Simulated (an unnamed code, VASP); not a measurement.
# Zr3NbTe2: VASP beside the unnamed code

File INCAR:

```
PREC     = Accurate       # precision mode
ENCUT    = 520            # plane-wave cutoff, eV
EDIFF    = 1E-6           # SCF threshold, eV
ISMEAR   = 0              # smearing method
SIGMA    = 0.1            # smearing width, eV
LREAL    = F              # projectors in reciprocal space
LASPH    = T              # aspherical terms in the spheres
NELM     = 150            # most SCF steps
ALGO     = Normal         # electronic algorithm
ISIF     = 2              # what is computed and relaxed
LWAVE    = F              # write WAVECAR
LCHARG   = F              # write CHGCAR
ISPIN    = 2              # spin polarisation
MAGMOM   = 1 1 1 1 0 0    # initial moments
LORBIT   = 11             # projections on sites
LMAXMIX  = 4              # l up to which the mixer works
GGA      = PE             # functional
NBANDS   = 44             # bands
```

KPOINTS

```
regular mesh
0
Gamma
  4 4 2
```

POSCAR

```
Zr3NbTe2
1.0
    5.1496483679      0.0000000000      0.0000000000
    0.0000000000      5.1496483679      0.0000000000
    0.0000000000      0.0000000000      7.7717187799
Zr Nb Te
3 1 2
Direct
    0.0000000000      0.0000000000      0.6637251503
    0.0000000000      0.0000000000      0.3362748497
    0.5000000000      0.5000000000      0.5000000000
    0.0000000000      0.0000000000      0.0000000000
    0.0000000000      0.5000000000      0.0000000000
    0.5000000000      0.0000000000      0.0000000000
```

Input for the unnamed code:

```yaml
crystal:
  lattice:
    - [5.1496483679, 0.0, 0.0]
    - [0.0, 5.1496483679, 0.0]
    - [0.0, 0.0, 7.7717187799]
  atoms:
    - { symbol: Zr, position: [0.0, 0.0, 0.6637251503], spin: 1.0 }
    - { symbol: Zr, position: [0.0, 0.0, 0.3362748497], spin: 1.0 }
    - { symbol: Zr, position: [0.5, 0.5, 0.5], spin: 1.0 }
    - { symbol: Nb, position: [0.0, 0.0, 0.0], spin: 1.0 }
    - { symbol: Te, position: [0.0, 0.5, 0.0] }
    - { symbol: Te, position: [0.5, 0.0, 0.0] }
basis:
  ecutwfc: 420
kpoints:
  mp_grid: { grid: [4, 4, 2] }
hamiltonian:
  xc: pbe
scf:
  occupations: { method: gaussian, width: 0.1 }
  lower_state_search: "off"
output:
  forces: true
  stress: true
  eigenvalues: true
  populations: true
magnetization:
  spin_polarized: true
```

Alike in both runs: task single point; functional PBE; k mesh 4 × 4 × 2; occupations gaussian, width 0.1 eV; collinear spin.

|  | VASP | unnamed code |
| --- | --- | --- |
| version | VASP 6.6.1 | unnamed code |
| potentials or method | VASP PAW PBE potentials, release 64 (Zr_sv, Nb_sv, Te) | scalar-relativistic, plane waves, PAW |
| plane-wave cutoff (eV) | 520 | 420 |
| valence electrons in the cell | 61 | 81 |

```csv
,VASP,unnamed code,unnamed code less VASP
gap on the k mesh at the Fermi level (eV),none,none,-
pressure (GPa),0.9,1.3,+0.35
"traceless stress, the component that is largest in VASP (GPa)",2.24,1.49,-0.748
rms of the force components (eV/Å),0.111,0.100,-0.0107
net moment per atom (μB),0.04,0.45,+0.407
size of the moment on the site where the two differ most (μB),0.03,1.31,+1.282
```

The net moments are unlike, so the other rows may belong to different states. Site moments also hang on the region over which each program counts them. Atom by atom the forces differ by 0.011 eV/Å (rms over components). A gap of «none» marks a metal or a gap that the smearing closes. VASP's potentials hold 61 valence electrons a cell and the unnamed code's 81, so a difference there can come from the potentials and not from the codes.

The k mesh is coarse, so the values compare programs but aren't converged. Spin-orbit coupling is off throughout.

Run times:

- unnamed code: 16 s of wall time on 1 thread of an Intel Xeon 6975P-C (Granite Rapids), started by `dft run input.yaml --threads 1 --pin off --max-ram 2560MiB --backend cpu --events-out ev --progress --plain --runs-dir out`.

Each time is that of a single run on a host shared with other jobs, which can slow it. A run may also have computed things that aren't shown. The unnamed code was a development build.
